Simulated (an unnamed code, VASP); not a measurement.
MnHg: VASP beside the unnamed code

File INCAR:

```
  ALGO = Normal
  EDIFF = 1E-7
  ENCUT = 520
  GGA = CA
  ISIF = 2
  ISMEAR = -1
  ISPIN = 2
  LASPH = True
  LCHARG = False
  LMAXMIX = 4
  LORBIT = 11
  LREAL = False
  LWAVE = False
  MAGMOM = 0 0 4.5 4.5
  NBANDS = 37
  NELM = 150
  PREC = Accurate
  SIGMA = 0.1
```

The input KPOINTS:

```
k-points
0
Gamma
  6 8 6
```

Contents of POSCAR:

```
MnHg
1.0
   -3.3250000000      0.0000000000     -3.3250000000
    0.0000000000     -3.3250000000      0.0000000000
   -3.3250000000      0.0000000000      3.3250000000
Hg Mn
2 2
Direct
    0.0000000000      0.0000000000      0.0000000000
    0.5000000000      0.0000000000      0.5000000000
    0.0000000000      0.5000000000      0.5000000000
    0.5000000000      0.5000000000      0.0000000000
```

Input for the unnamed code:

```yaml
crystal:
  lattice:
    - [-3.325, 0.0, -3.325]
    - [0.0, -3.325, 0.0]
    - [-3.325, 0.0, 3.325]
  atoms:
    - { symbol: Hg, position: [0.0, 0.0, 0.0] }
    - { symbol: Hg, position: [0.5, 0.0, 0.5] }
    - { symbol: Mn, position: [0.0, 0.5, 0.5], spin: 4.5 }
    - { symbol: Mn, position: [0.5, 0.5, 0.0], spin: 4.5 }
magnetization:
  spin_polarized: true
hamiltonian:
  xc: lda
  pseudopotentials: { kind: paw }
basis:
  ecutwfc: 420
kpoints:
  mp_grid: { grid: [6, 8, 6] }
scf:
  occupations: { method: fermi_dirac, width: 0.1 }
output:
  forces: true
  stress: true
```

Alike in both runs: task single point; functional LDA; k mesh 6 × 8 × 6; occupations fermi-dirac, width 0.1 eV; collinear spin.

```csv
,VASP,unnamed code
version,VASP 6.6.1,unnamed code
potentials or method,"VASP PAW LDA potentials, release 64 (Hg, Mn_pv)","PAW, plane waves, scalar-relativistic"
plane-wave cutoff (eV),520,420
valence electrons in the cell,50,70
```

VASP gave:

- pressure (GPa): -10.2
- traceless stress, the component that is largest in VASP (GPa): 0.32
- net moment per atom (μB): 1.88
- size of the moment on the site where the two differ most (μB): 3.64

Q: Which values does the unnamed code return?

A: Pressure (GPa): -10.2; traceless stress, the component that is largest in VASP (GPa): 0.37; net moment per atom (μB): 1.92; size of the moment on the site where the two differ most (μB): 3.77.

LDA's correlation is that of Perdew and Zunger in VASP and of Perdew and Wang (1992) in the unnamed code. Site moments also hang on the region over which each program counts them. VASP's potentials hold 50 valence electrons a cell and the unnamed code's 70, so a difference there can come from the potentials and not from the codes.

Neither program's run includes spin-orbit coupling.
